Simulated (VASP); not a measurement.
# Pd (Pm-3n) in VASP: a series of runs, part 2 of 2

VASP 6.6.1. Earlier steps stand in the parts before.

## (3) Single point, r2SCAN

POSCAR

```
Pd
1.0
    4.9711815399      0.0000000000      0.0000000000
    0.0000000000      4.9711815399      0.0000000000
    0.0000000000      0.0000000000      4.9711815399
Pd
8
Direct
    0.0000000000      0.0000000000      1.0000000000
    0.5000000000      0.5000000000      0.5000000000
    0.2500000000      0.0000000000      0.5000000000
    0.7500000000      0.0000000000      0.5000000000
    0.5000000000      0.2500000000      1.0000000000
    0.5000000000      0.7500000000      1.0000000000
    1.0000000000      0.5000000000      0.2500000000
    1.0000000000      0.5000000000      0.7500000000
```

INCAR.step1

```
SYSTEM = Pd
  PREC = Accurate
  ENCUT = 520
  ISMEAR = -1
  SIGMA = 0.1
  LREAL = .FALSE.
  LASPH = .TRUE.
  NELM = 100
  NBANDS = 50
  GGA = PE
  ALGO = Normal
  EDIFF = 1E-4
  LWAVE = .TRUE.
  LCHARG = .FALSE.
```

INCAR.step2

```
SYSTEM = Pd
  PREC = Accurate
  ENCUT = 520
  EDIFF = 1E-6
  ISMEAR = -1
  SIGMA = 0.1
  LREAL = .FALSE.
  LASPH = .TRUE.
  NELM = 100
  ALGO = Normal
  ISIF = 2
  LWAVE = .FALSE.
  LCHARG = .FALSE.
  METAGGA = R2SCAN
  LMIXTAU = .TRUE.
  NBANDS = 50
  ISTART = 1
```

KPOINTS

```
regular mesh
0
G
  7 7 7
  0 0 0
```

Potentials or basis: VASP PAW PBE potentials, release 64 (Pd).

Started as:

```console
$ cat potpaw_PBE.64/Pd/POTCAR > POTCAR
$ cp INCAR.step1 INCAR
$ mpirun -np 1 vasp_std > vasp.out
$ cp INCAR.step2 INCAR
$ mpirun -np 1 vasp_std > vasp.out
```

OUTCAR:

```text
SYSTEM = Pd
   PREC = Accurate
   ENCUT = 520
   EDIFF = 1E-6
   ISMEAR = -1
   LREAL = .FALSE.
   LASPH = .TRUE.
   NELM = 100
   ISIF = 2
   METAGGA = R2SCAN
   ISTART = 1

 ion  position               nearest neighbor table
   1  0.000  0.000  0.000-   3 2.78   4 2.78   5 2.78   6 2.78   7 2.78   8 2.78   3 2.78   4 2.78
                             7 2.78   8 2.78   5 2.78   6 2.78
   2  0.500  0.500  0.500-   3 2.78   4 2.78   5 2.78   6 2.78   7 2.78   8 2.78   5 2.78   6 2.78
                             3 2.78   4 2.78   7 2.78   8 2.78
   3  0.250  0.000  0.500-   4 2.49   4 2.49   1 2.78   1 2.78   2 2.78   2 2.78   8 3.04   5 3.04
                             5 3.04   6 3.04   6 3.04   7 3.04   8 3.04   7 3.04
   4  0.750  0.000  0.500-   3 2.49   3 2.49   1 2.78   1 2.78   2 2.78   2 2.78   8 3.04   5 3.04
                             5 3.04   6 3.04   6 3.04   7 3.04   8 3.04   7 3.04
   5  0.500  0.250  0.000-   6 2.49   6 2.49   1 2.78   2 2.78   2 2.78   1 2.78   8 3.04   4 3.04
                             3 3.04   4 3.04   3 3.04   7 3.04   7 3.04   8 3.04
   6  0.500  0.750  0.000-   5 2.49   5 2.49   1 2.78   2 2.78   2 2.78   1 2.78   8 3.04   4 3.04
                             3 3.04   4 3.04   3 3.04   7 3.04   7 3.04   8 3.04
   7  0.000  0.500  0.250-   8 2.49   8 2.49   1 2.78   2 2.78   1 2.78   2 2.78   3 3.04   4 3.04
[... 209 lines left out ...]
      5       4.4805      2.00000
      6       4.4805      2.00000
[... 1049 lines left out ...]
     49      21.7341      0.00000
     50      21.7358      0.00000

------------------------ aborting loop because EDIFF is reached ----------------------------------------

  FORCE on cell =-STRESS in cart. coord.  units (eV):
  Direction    XX          YY          ZZ          XY          YZ          ZX
  --------------------------------------------------------------------------------------
  -------------------------------------------------------------------------------------
  Total        0.3748600      0.3748600      0.3748600      0.0000000      0.0000000      0.0000000
  in kB        4.8887835      4.8887835      4.8887835      0.0000000      0.0000000      0.0000000
  external PRESSURE =       4.8887835 kB  Pullay stress =       0.0000000 kB

 VOLUME and BASIS-vectors are now :
 -----------------------------------------------------------------------------
  energy-cutoff  :      520.00
  volume of cell :      122.85
      direct lattice vectors                 reciprocal lattice vectors
     4.971181540  0.000000000  0.000000000     0.201159421  0.000000000  0.000000000
     0.000000000  4.971181540  0.000000000     0.000000000  0.201159421  0.000000000
     0.000000000  0.000000000  4.971181540     0.000000000  0.000000000  0.201159421

 POSITION                                       TOTAL-FORCE (eV/Angst)
 -----------------------------------------------------------------------------------
      0.00000      0.00000      0.00000         0.000000     -0.000000     -0.000000
      2.48559      2.48559      2.48559         0.000000     -0.000000     -0.000000
      1.24280      0.00000      2.48559         0.000000      0.000000     -0.000000
      3.72839      0.00000      2.48559        -0.000000      0.000000      0.000000
      2.48559      1.24280      0.00000        -0.000000     -0.000000      0.000000
      2.48559      3.72839      0.00000         0.000000     -0.000000      0.000000
      0.00000      2.48559      1.24280         0.000000     -0.000000     -0.000000
      0.00000      2.48559      3.72839         0.000000      0.000000      0.000000
 -----------------------------------------------------------------------------------
    total drift:                               -0.000000     -0.000000      0.000000

  FREE ENERGIE OF THE ION-ELECTRON SYSTEM (eV)
  ---------------------------------------------------
  free  energy   TOTEN  =      -182.7840650717 eV

  energy  without entropy=     -182.4006736925  energy(sigma->0) =     -182.59236938
```

Wall time 3.1 min (1 thread of Intel Xeon 6975P-C (Granite Rapids), shared host); peak memory 0.29 GiB.

Results:

| Item | Value |
| --- | --- |
| Free energy | -182.7841 eV |
| Pressure | 0.5 GPa |
| Band gap on the k mesh | zero (bands 40 and 41 overlap by 0.24 eV) |

Caveat: the PAW data sets were made with another functional, which shifts forces and pressure a little.

## (4) Relaxation of cell and atoms, r2SCAN

This run uses another cell than the first one, of 14.71 Å³/atom.

POSCAR

```
Pd
1.0
    4.9008408999      0.0000000000      0.0000000000
    0.0000000000      4.9008408999      0.0000000000
    0.0000000000      0.0000000000      4.9008408999
Pd
8
Direct
    0.0000000000      0.0000000000      0.0000000000
    0.5000000000      0.5000000000      0.5000000000
    0.2500000000      0.0000000000      0.5000000000
    0.7500000000      0.0000000000      0.5000000000
    0.5000000000      0.2500000000      0.0000000000
    0.5000000000      0.7500000000      0.0000000000
    0.0000000000      0.5000000000      0.2500000000
    0.0000000000      0.5000000000      0.7500000000
```

INCAR.step1

```
PREC = Accurate ; ENCUT = 600
ISMEAR = -1 ; SIGMA = 0.1
LREAL = F ; LASPH = T
NELM = 80 ; GGA = PE
ALGO = Normal ; EDIFF = 1E-4
LWAVE = T ; LCHARG = F
```

INCAR.step2

```
PREC = Accurate ; ENCUT = 600
EDIFF = 1E-6 ; ISMEAR = -1
SIGMA = 0.1 ; LREAL = F
LASPH = T ; NELM = 80
ALGO = Normal ; ISIF = 3
LWAVE = F ; LCHARG = F
METAGGA = R2SCAN ; LMIXTAU = T
IBRION = 2 ; NSW = 80
EDIFFG = -0.01 ; ISTART = 1
```

KPOINTS

```
Automatic mesh
0
Gamma
  5 5 5
```

Started as:

```console
$ cat potpaw_PBE.64/Pd/POTCAR > POTCAR
$ cp INCAR.step1 INCAR
$ mpirun -np 1 vasp_std > vasp.out
$ cp INCAR.step2 INCAR
$ mpirun -np 1 vasp_std > vasp.out
```

Run time: 5.9 min. Hardware: 1 thread of Intel Xeon 6975P-C (Granite Rapids), shared host; peak memory 0.28 GiB.

It converged, with:

| Quantity | Value |
| --- | --- |
| Free energy | -182.7636 eV |
| Relaxed volume | 15.40 Å³/atom |
| Relaxed cell | a = 4.976 Å, b = 4.976 Å, c = 4.976 Å, α = 90.00°, β = 90.00°, γ = 90.00° |
| Space group after relaxing (to 0.1 Å) | Pm-3n (No. 223) |
| Energy gained by relaxing | 18.5 meV/atom |
| Ionic steps | 4 |
| Pressure after relaxing | 0.0 GPa |
| Band gap on the k mesh | zero (bands 40 and 41 overlap by 0.18 eV) |

Step by step:
| step | energy change (eV) | largest force (eV/Å) | pressure (GPa) | volume (Å³) |
| --- | --- | --- | --- | --- |
| 1 | 0.0000 | 0.0000 | 9.03 | 117.71 |
| 2 | 0.1686 | 0.0000 | -10.18 | 132.42 |
| 3 | -0.1477 | 0.0000 | -0.11 | 123.34 |
| 4 | -0.1477 | 0.0000 | 0.02 | 123.22 |

Final structure:
```xyz
8
Lattice="4.9762 0.0000 0.0000 0.0000 4.9762 0.0000 0.0000 0.0000 4.9762" Properties=species:S:1:pos:R:3 pbc="T T T"
Pd    0.0000    0.0000    0.0000
Pd    2.4881    2.4881    2.4881
Pd    1.2440    0.0000    2.4881
Pd    3.7321    0.0000    2.4881
Pd    2.4881    1.2440    0.0000
Pd    2.4881    3.7321    0.0000
Pd    0.0000    2.4881    1.2440
Pd    0.0000    2.4881    3.7321
```

Levels at points of the mesh, in eV from the Fermi level:
```csv
k point,band 38,band 39,band 40,band 41,band 42,band 43
"(0.00, 0.00, 0.00)",-0.28,-0.01,-0.01,-0.01,2.65,2.65
```

Caveat: the PAW data sets were made with another functional, which shifts forces and pressure a little.

## (5) Overview

| task | cell | k mesh | cutoff (eV) | gap on the mesh (eV) | pressure (GPa) |
| --- | --- | --- | --- | --- | --- |
| single point | a = 4.971 Å, 8 atoms | 5 × 5 × 5 | 520 | none | 0.6 |
| single point | a = 4.971 Å, 8 atoms | 7 × 7 × 7 | 520 | none | 0.5 |
| relaxation of cell and atoms | relaxed from a = 4.901 Å, 8 atoms | 5 × 5 × 5 | 600 | none | 0.0 |

Alike in all rows: level r2SCAN; potentials or basis VASP PAW PBE potentials, release 64 (Pd); no spin polarisation; smearing fermi-dirac 0.1 eV.

Caveats: the PAW data sets were made with another functional, which shifts forces and pressure a little.

Absolute energies hang on the potentials; compare differences alone.
